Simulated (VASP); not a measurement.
Set up this calculation in VASP 6.6.1, as the native input.

```
Task                   : single point
Functional             : PBEsol
Potentials or basis    : VASP PAW PBE potentials, release 64 (Te, Pb_d)
Cutoff                 : 500 eV
k mesh                 : 10 × 10 × 10
Occupations            : gaussian, width 0.1 eV
Spin                   : no spin polarisation
Dipole correction      : no
Further INCAR settings : ALGO = Normal; EDIFF = 1e-06; NBANDS = 17
```

The structure of TePb lies in POSCAR:

```
TePb
1.0
    3.9368496076      0.0211320754     -0.0012807318
    0.0211320754      3.9811549246     -0.0813264718
   -0.0012807318     -0.0813264718      3.7788793397
Te Pb
1 1
Direct
    0.5309622973      0.5204533058      0.5052694872
   -0.0309622973     -0.0204533058     -0.0052694872
```

This cell differs from its parent crystal: atoms moved at random and the cell strained at random.

These files were run (other wordings do the same):

INCAR

```
SYSTEM = TePb
PREC = Accurate
ENCUT = 500
EDIFF = 1E-6
ISMEAR = 0
SIGMA = 0.1
LREAL = .False.
LASPH = .True.
NELM = 120
ALGO = Normal
ISIF = 2
LWAVE = .False.
LCHARG = .False.
GGA = PS
NBANDS = 17
GGA_COMPAT = .False.
```

KPOINTS

```
regular mesh
0
Gamma
  10 10 10
  0 0 0
```

Potentials or basis: VASP PAW PBE potentials, release 64 (Te, Pb_d).

Run with:

```bash
$ cat potpaw_PBE.64/Te/POTCAR potpaw_PBE.64/Pb_d/POTCAR > POTCAR
$ mpirun -np 1 vasp_std > vasp.out
```

Results of the run:

```
Pressure               : 1.6 GPa
Largest force          : 0.201 eV/Å
Band gap on the k mesh : zero (bands 10 and 11 overlap by 1.63 eV)
```

Caveat: the cell differs from its parent crystal (atoms moved at random and the cell strained at random); the PAW data sets were made with another functional, which shifts forces and pressure a little; spin-orbit coupling is left out, which moves the levels of the heavy elements.

It took 9.6 min on 1 thread of AMD EPYC 7R13 (shared host), peak memory 0.53 GiB.
